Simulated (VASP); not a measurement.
Ba:

```
Ba
1.0
     3.99965    0.00000    0.00000
     0.00000    3.99965    0.00000
     0.00000    0.00000    3.60554
Ba
1
Direct
  0.50000 0.50000 0.50000
```

```yaml
Program: VASP 6.6.1
Task: relaxation of cell and atoms
Functional: r2SCAN
Potentials_or_basis: VASP PAW PBE potentials, release 64 (Ba_sv)
Cutoff: 600 eV
k_mesh: 8 × 8 × 9
Occupations: fermi-dirac, width 0.1 eV
Spin: no spin polarisation
```

At the start: pressure 0.5 GPa; volume 57.68 Å³/atom.

How do energy, volume and symmetry change on relaxing?

Over 6 steps the energy falls by 54.3 meV/atom and the volume is 60.47 Å³/atom (+4.8 %); space group P4/mmm (No. 123, to 0.1 Å) before, Pm-3m (No. 221, to 0.1 Å).

The path:
| step | energy change (eV) | largest force (eV/Å) | pressure (GPa) | volume (Å³) |
| --- | --- | --- | --- | --- |
| 1 | 0.0000 | 0.0000 | 0.55 | 57.68 |
| 2 | -0.0481 | 0.0000 | 0.26 | 59.25 |
| 3 | -0.0535 | 0.0000 | 0.10 | 60.25 |
| 4 | -0.0540 | 0.0000 | 0.12 | 60.05 |
| 5 | -0.0540 | 0.0000 | 0.13 | 60.00 |
| 6 | -0.0543 | 0.0000 | 0.08 | 60.47 |

Final structure:
```
Ba
1.0
     3.92464    0.00000    0.00000
     0.00000    3.92464    0.00000
     0.00000    0.00000    3.92558
Ba
1
Direct
  0.50000 0.50000 0.50000
```

Caveat: the PAW data sets were made with another functional, which shifts forces and pressure a little.

The r2SCAN cell relaxation behind this took 3.6 min on one MPI rank of Intel Xeon 6975P-C (Granite Rapids). Launch command: `mpirun -np 1 vasp_std > vasp.out`. The host was shared with other jobs, which can slow a run.
